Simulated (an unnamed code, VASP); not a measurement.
**Se in VASP and in the unnamed code**

Contents of INCAR:

```
ALGO = Normal
EDIFF = 1E-7
EDIFFG = -0.002
ENCUT = 600
GGA = PE
IBRION = 2
ISIF = 3
ISMEAR = 0
IVDW = 12
LASPH = T
LCHARG = F
LREAL = F
LWAVE = F
NELM = 80
NSW = 100
PREC = Accurate
SIGMA = 0.02
```

File KPOINTS:

```
k-points
0
Gamma
  12 12 8
```

POSCAR

```
Se
1.0
    4.0669563990      0.0000000000      0.0000000000
   -2.0334781995      3.5220875577      0.0000000000
    0.0000000000      0.0000000000      5.1287646804
Se
3
Direct
    0.2473598548      0.0000000000      0.3333333333
    0.0000000000      0.2473598548      0.6666666667
    0.7526401452      0.7526401452      0.0000000000
```

Input for the unnamed code:

```yaml
crystal:
  lattice:
    - [4.066956399, 0.0, 0.0]
    - [-2.0334781995, 3.5220875577, 0.0]
    - [0.0, 0.0, 5.1287646804]
  atoms:
    - { symbol: Se, position: [0.2473598548, 0.0, 0.3333333333] }
    - { symbol: Se, position: [0.0, 0.2473598548, 0.6666666667] }
    - { symbol: Se, position: [0.7526401452, 0.7526401452, 0.0] }
basis:
  ecutwfc: 420
kpoints:
  mp_grid: { grid: [12, 12, 8] }
hamiltonian:
  xc: pbe
  dispersion: d3bj
  pseudopotentials: { kind: paw, paw: { folder: soft_1 } }
scf:
  occupations: { method: gaussian, width: 0.02 }
output:
  forces: true
  stress: true
  eigenvalues: true
relax:
  adjacent_minimum: "off"
  f_tol: 0.002
  max_steps: 80
  cell: { stress_tol: 0.02 }
```

Alike in both runs: task relaxation of cell and atoms; functional PBE; dispersion D3(BJ); k mesh 12 × 12 × 8; occupations gaussian, width 0.02 eV; no spin polarisation.

|  | VASP | unnamed code |
| --- | --- | --- |
| version | VASP 6.6.1 | unnamed code |
| potentials or method | VASP PAW PBE potentials, release 64 (Se) | scalar-relativistic, plane waves, PAW |
| plane-wave cutoff (eV) | 600 | 420 |
| valence electrons in the cell | 18 | 48 |

```tsv
	VASP	unnamed code	unnamed code less VASP
gap on the k mesh at the Fermi level, each at its own relaxed structure (eV)	0.50	0.52	+0.012
relaxed volume (Å³/atom)	24.50	24.49	-0.011
relaxed length of the cell vector where the two differ most in proportion (Å)	5.132	5.129	-0.0034
```

VASP's potentials hold 18 valence electrons a cell and the unnamed code's 48, so a difference there can come from the potentials and not from the codes.

Run times:

|  | VASP | unnamed code |
| --- | --- | --- |
| wall time | not given | 30 s |
| run on | 1 core | 2 threads |
| processor | Intel Xeon Platinum 8259CL (Skylake/Cascade Lake) | Intel Xeon at 2.6 GHz (Ice Lake) |
| launch command | `mpirun -np 1 vasp_std > vasp.out` | `dft run input.yaml --threads 2 --pin off --max-ram 6144MiB --backend cpu --events-out ev --progress --plain --runs-dir out` |

Each run was timed once on a shared host, so it is rough. The unnamed code's time covers its whole relaxation, of 2 steps. The unnamed code was a development build. These times show the scale of the cost.
